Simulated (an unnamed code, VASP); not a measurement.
# CoSi: VASP beside the unnamed code

The input INCAR:

```
SYSTEM = CoSi
PREC = Accurate
ENCUT = 600
EDIFF = 1E-7
ISMEAR = 0
SIGMA = 0.1
LREAL = .FALSE.
LASPH = .TRUE.
NELM = 100
ALGO = Normal
ISIF = 3
LWAVE = .FALSE.
LCHARG = .FALSE.
GGA = PS
IBRION = 2
NSW = 70
EDIFFG = -0.005
```

The input KPOINTS:

```
Automatic mesh
0
G
  8 8 8
  0 0 0
```

File POSCAR:

```
CoSi
1.0
    4.4308490772      0.0000000000      0.0000000000
    0.0000000000      4.4308490772      0.0000000000
    0.0000000000      0.0000000000      4.4308490772
Co Si
4 4
Direct
    0.1450189122      0.1450189122      0.1450189122
    0.3549810878      0.8549810878      0.6450189122
    0.6450189122      0.3549810878      0.8549810878
    0.8549810878      0.6450189122      0.3549810878
    0.8431597104      0.8431597104      0.8431597104
    0.6568402896      0.1568402896      0.3431597104
    0.3431597104      0.6568402896      0.1568402896
    0.1568402896      0.3431597104      0.6568402896
```

Input for the unnamed code:

```yaml
crystal:
  lattice:
    - [4.4308490772, 0.0, 0.0]
    - [0.0, 4.4308490772, 0.0]
    - [0.0, 0.0, 4.4308490772]
  atoms:
    - { symbol: Co, position: [0.1450189122, 0.1450189122, 0.1450189122] }
    - { symbol: Co, position: [0.3549810878, 0.8549810878, 0.6450189122] }
    - { symbol: Co, position: [0.6450189122, 0.3549810878, 0.8549810878] }
    - { symbol: Co, position: [0.8549810878, 0.6450189122, 0.3549810878] }
    - { symbol: Si, position: [0.8431597104, 0.8431597104, 0.8431597104] }
    - { symbol: Si, position: [0.6568402896, 0.1568402896, 0.3431597104] }
    - { symbol: Si, position: [0.3431597104, 0.6568402896, 0.1568402896] }
    - { symbol: Si, position: [0.1568402896, 0.3431597104, 0.6568402896] }
basis:
  ecutwfc: 420
kpoints:
  mp_grid: { grid: [8, 8, 8] }
hamiltonian:
  xc: pbesol
scf:
  occupations: { method: gaussian, width: 0.1 }
output:
  forces: true
  stress: true
  eigenvalues: true
  write_density: true
  write_potential: true
  elf: true
  volumetric_format: npy
relax:
  adjacent_minimum: "off"
  f_tol: 0.005
  max_steps: 50
  cell: { stress_tol: 0.05 }
```

Alike in both runs: task relaxation of cell and atoms; functional PBEsol; k mesh 8 × 8 × 8; occupations gaussian, width 0.1 eV; no spin polarisation.

|  | VASP | unnamed code |
| --- | --- | --- |
| version | VASP 6.6.1 | unnamed code |
| potentials or method | VASP PAW PBE potentials, release 64 (Co, Si) | scalar-relativistic, plane waves, PAW |
| plane-wave cutoff (eV) | 600 | 420 |
| valence electrons in the cell | 52 | 84 |

|  | VASP | unnamed code | unnamed code less VASP |
| --- | --- | --- | --- |
| gap on the k mesh at the Fermi level, each at its own relaxed structure (eV) | none | none | - |
| relaxed volume (Å³/atom) | 10.55 | 10.55 | -0.005 |
| relaxed length of the cell vector where the two differ most in proportion (Å) | 4.387 | 4.386 | -0.0006 |

VASP's potentials were made for PBE, not for PBEsol. A gap of «none» marks a metal or a gap that the smearing closes. VASP's potentials hold 52 valence electrons a cell and the unnamed code's 84, so a difference there can come from the potentials and not from the codes.

Run times:

- unnamed code: 137 s of wall time on 2 threads of an AMD EPYC (Zen 3), started by `dft run input.yaml --threads 2 --pin off --max-ram 5120MiB --backend cpu --events-out ev --progress --plain --runs-dir out`.

Each run was timed once on a shared host, so it is rough. The unnamed code's time covers its whole relaxation, of 5 steps. The unnamed code was a development build. These times show the scale of the cost.
